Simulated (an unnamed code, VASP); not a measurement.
# Two plane-wave programs on La

Contents of INCAR:

```
PREC     = Accurate       # precision mode
ENCUT    = 500            # plane-wave cutoff, eV
EDIFF    = 1E-6           # SCF threshold, eV
ISMEAR   = 0              # smearing method
SIGMA    = 0.05           # smearing width, eV
LREAL    = False          # projectors in reciprocal space
LASPH    = True           # aspherical terms in the spheres
NELM     = 200            # most SCF steps
ALGO     = Normal         # electronic algorithm
ISIF     = 2              # what is computed and relaxed
LWAVE    = False          # write WAVECAR
LCHARG   = False          # write CHGCAR
GGA      = PE             # functional
NBANDS   = 12             # bands
GGA_COMPAT= False        
LMAXMIX  = 6              # l up to which the mixer works
```

KPOINTS

```
Automatic mesh
0
Gamma
  14 14 14
```

POSCAR

```
La
1.0
    0.0000000000      2.6464745818      2.6464745818
    2.6464745818      0.0000000000      2.6464745818
    2.6464745818      2.6464745818      0.0000000000
La
1
Direct
    0.0000000000      0.0000000000      0.0000000000
```

Input for the unnamed code:

```yaml
crystal:
  lattice:
    - [0.0, 2.6464745818, 2.6464745818]
    - [2.6464745818, 0.0, 2.6464745818]
    - [2.6464745818, 2.6464745818, 0.0]
  atoms:
    - { symbol: La, position: [0.0, 0.0, 0.0] }
basis:
  ecutwfc: 600
  ecutrho_ratio: 5
kpoints:
  mp_grid: { grid: [14, 14, 14] }
hamiltonian:
  xc: pbe
scf:
  occupations: { method: gaussian, width: 0.05 }
output:
  forces: true
  stress: true
  eigenvalues: true
```

Alike in both runs: task single point; functional PBE; k mesh 14 × 14 × 14; occupations gaussian, width 0.05 eV; no spin polarisation.

|  | VASP | unnamed code |
| --- | --- | --- |
| version | VASP 6.6.1 | unnamed code |
| potentials or method | VASP PAW PBE potentials, release 64 (La) | scalar-relativistic, plane waves, PAW |
| plane-wave cutoff (eV) | 500 | 600 |
| valence electrons in the cell | 11 | 11 |

|  | VASP | unnamed code | unnamed code less VASP |
| --- | --- | --- | --- |
| gap on the k mesh at the Fermi level (eV) | none | none | - |
| pressure (GPa) | 0.1 | 0.0 | -0.06 |

A gap of «none» marks a metal or a gap that the smearing closes. The functional is the same, so the differences come from potentials, cutoffs and numerics.

Spin-orbit coupling is off throughout.
